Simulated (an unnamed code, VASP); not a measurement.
Si2Se: VASP beside the unnamed code

INCAR

```
PREC     = Accurate       # precision mode
ENCUT    = 600            # plane-wave cutoff, eV
EDIFF    = 1E-6           # SCF threshold, eV
ISMEAR   = 0              # smearing method
SIGMA    = 0.1            # smearing width, eV
LREAL    = False          # projectors in reciprocal space
LASPH    = True           # aspherical terms in the spheres
NELM     = 60             # most SCF steps
ALGO     = Normal         # electronic algorithm
ISIF     = 3              # what is computed and relaxed
LWAVE    = False          # write WAVECAR
LCHARG   = False          # write CHGCAR
GGA      = PE             # functional
IBRION   = 2              # ionic algorithm
NSW      = 90             # ionic steps
EDIFFG   = -0.04          # ionic threshold
```

Contents of KPOINTS:

```
Automatic mesh
0
Gamma
  4 4 6
```

The input POSCAR:

```
Si2Se
1.0
    5.2781536900      0.0000000000      0.0000000000
    0.0000000000      6.0771644200      0.0000000000
    0.0000000000      0.0000000000      2.9613733100
Si Se
4 2
Direct
    0.1617000000      0.3727000100      0.0000000000
    0.8383000000      0.6272999900      0.0000000000
    0.6617000000      0.1272999900      0.5000000000
    0.3383000000      0.8727000100      0.5000000000
    0.0000000000      0.0000000000      0.0000000000
    0.5000000000      0.5000000000      0.5000000000
```

Input for the unnamed code:

```yaml
crystal:
  lattice:
    - [5.27815369, 0.0, 0.0]
    - [0.0, 6.07716442, 0.0]
    - [0.0, 0.0, 2.96137331]
  atoms:
    - { symbol: Si, position: [0.1617, 0.37270001, 0.0] }
    - { symbol: Si, position: [0.8383, 0.62729999, 0.0] }
    - { symbol: Si, position: [0.6617, 0.12729999, 0.5] }
    - { symbol: Si, position: [0.3383, 0.87270001, 0.5] }
    - { symbol: Se, position: [0.0, 0.0, 0.0] }
    - { symbol: Se, position: [0.5, 0.5, 0.5] }
basis:
  ecutwfc: 420
kpoints:
  mp_grid: { grid: [4, 4, 6] }
hamiltonian:
  xc: pbe
scf:
  occupations: { method: gaussian, width: 0.1 }
  lower_state_search: "off"
output:
  forces: true
  stress: true
  eigenvalues: true
relax:
  adjacent_minimum: "off"
  f_tol: 0.04
  max_steps: 70
  cell: { stress_tol: 0.4 }
```

Change from the starting cell: species swapped into the P2Ru type (Pnnm, No. 58).

Alike in both runs: task relaxation of cell and atoms; functional PBE; k mesh 4 × 4 × 6; occupations gaussian, width 0.1 eV; no spin polarisation.

```csv
,VASP,unnamed code
version,VASP 6.6.1,unnamed code
potentials or method,"VASP PAW PBE potentials, release 64 (Si, Se)","scalar-relativistic, plane waves, PAW"
plane-wave cutoff (eV),600,420
valence electrons in the cell,28,48
```

The unnamed code gave:

- gap on the k mesh at the Fermi level, each at its own relaxed structure (eV): none
- relaxed volume (Å³/atom): 19.48
- relaxed length of the cell vector where the two differ most in proportion (Å): 4.968

Task: Which values does VASP return?

Result: gap on the k mesh at the Fermi level, each at its own relaxed structure (eV): none; relaxed volume (Å³/atom): 19.44; relaxed length of the cell vector where the two differ most in proportion (Å): 4.949.

A gap of «none» marks a metal or a gap that the smearing closes. VASP's potentials hold 28 valence electrons a cell and the unnamed code's 48, so a difference there can come from the potentials and not from the codes.

Noted on VASP's run: the volume moved by over 15 %.

Cost of the runs:

|  | VASP | unnamed code |
| --- | --- | --- |
| wall time | not given | 40 s |
| run on | 1 core | 1 thread |
| processor | AMD EPYC 9R14 (Zen 4) | Intel Xeon 6975P-C (Granite Rapids) |
| launch command | `mpirun -np 1 vasp_std > vasp.out` | `dft run input.yaml --threads 1 --pin off --max-ram 2560MiB --backend cpu --events-out ev --progress --plain --runs-dir out` |

Each time is that of a single run on a host shared with other jobs, which can slow it. The unnamed code's time covers its whole relaxation, of 12 steps. The unnamed code was a development build. These times show the scale of the cost.
